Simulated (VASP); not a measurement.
Mg2Si: elastic constants with r2SCAN

The system is Mg2Si.

```
Mg Si
1.0
     0.00000    3.13572    3.13572
     3.13572    0.00000    3.13572
     3.13572    3.13572    0.00000
Mg Si
2 1
Cartesian
  1.5679 1.5679 1.5679
  4.7036 4.7036 4.7036
  0.0000 0.0000 0.0000
```

| Quantity | Value |
| --- | --- |
| Program | VASP 6.6.1 |
| Task | elastic constants |
| Functional | r2SCAN |
| Potentials or basis | VASP PAW PBE potentials, release 64 (Mg, Si) |
| Cutoff | 660 eV |
| k mesh | 6 × 6 × 6 |
| Occupations | gaussian, width 0.01 eV |
| Spin | no spin polarisation |
| Dipole correction | no |
| Ions in elastic constants | relaxed |
| Further INCAR settings | ALGO = Normal; EDIFF = 1e-08; IBRION = 6; POTIM = 0.015; NSW = 1; ISIF = 3 |

```yaml
Elastic_constants_C11_C12_C44: 138, 29, 54 GPa
Voigt_bulk_modulus: 66 GPa
Highest_phonon_frequency_at_Γ: 300 cm⁻¹
```

Phonon frequencies in cm⁻¹ (negative: imaginary):
| q point | frequencies |
| --- | --- |
| (0.000, 0.000, 0.000) | 0 0 0 275 275 275 300 300 300 |

Elastic tensor in Voigt notation (GPa, in the Cartesian axes of the cell as first typed):
```
138  29  29   0   0   0
 29 138  29   0   0   0
 29  29 138   0   0   0
  0   0   0  54   0   0
  0   0   0   0  54   0
  0   0   0   0   0  54
```

Clamped-ion elastic tensor (GPa):
```
138  29  29   0   0   0
 29 138  29   0   0   0
 29  29 138   0   0   0
  0   0   0  57   0   0
  0   0   0   0  57   0
  0   0   0   0   0  57
```

Run time: 37 min on 1 thread of Oxide Virtual Turin-like Processor (shared host), peak memory 0.29 GiB.

Pressure term: the cell is under a pressure of 1.7 GPa, the mean of the first three numbers on OUTCAR's first "in kB" line. By convention, VASP's IBRION = 6 tables give the curvature of the energy in logarithmic strain, while the moduli and stability follow from the slopes of stress against strain. In a stressed cell the two differ by the pressure in the nine constants of the upper-left block (C11, C12, …, C33). So 1.7 GPa was added to those nine, and the others, such as C44, are unchanged. That makes C11 138 GPa in place of 137, and the Voigt bulk modulus 66 GPa in place of 64.

Caveat: the cell is under stress, which shifts elastic constants; the PAW data sets were made with another functional, which shifts forces and pressure a little.
